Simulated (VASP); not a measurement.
MnO:

```
CELL_PARAMETERS angstrom
0.00000 4.44600 4.44600
2.22300 0.00000 2.22300
2.22300 2.22300 0.00000
ATOMIC_POSITIONS crystal
Mn 0.00000 0.00000 0.00000
Mn 0.50000 0.00000 0.00000
O 0.25000 0.50000 0.50000
O 0.75000 0.50000 0.50000
```

Base run:

- Program: VASP 6.6.1
- Functional: r2SCAN
- Potentials or basis: VASP PAW PBE potentials, release 64 (Mn_pv, O)
- Cutoff: 520 eV
- k mesh: 4 × 8 × 8
- Occupations: fermi-dirac, width 0.05 eV
- Spin: no spin polarisation

Its results: band gap on the k mesh zero (bands 19 and 20 overlap by 0.75 eV); pressure -36.2 GPa.

Q: The run is repeated on the same cell with these changes: functional from r2SCAN to PBE; hubbard terms from none to Mn d U = 4.0 eV. What comes out?

A: Band gap on the k mesh zero (bands 19 and 20 overlap by 0.63 eV); pressure -26.4 GPa.

Several settings changed at once.

Caveats: the cell stands under tension; the run has no spin polarisation; the PAW data sets were made with another functional, which shifts forces and pressure a little (at least some runs); semilocal functionals often make such compounds metallic where correlation or magnetic order opens a gap, which also shifts bond lengths (at least some runs); U without spin polarisation on a metal has little footing (at least some runs).

Wall-clock times with 4 atoms in the input: PBE+U single point, 20 s; r2SCAN single point, 64 s. They ran on one MPI rank of Intel Xeon 6975P-C (Granite Rapids). Launch command: `mpirun -np 1 vasp_std > vasp.out`. Each time covers all that its run computed. The hosts were shared with other jobs, which can slow a run.
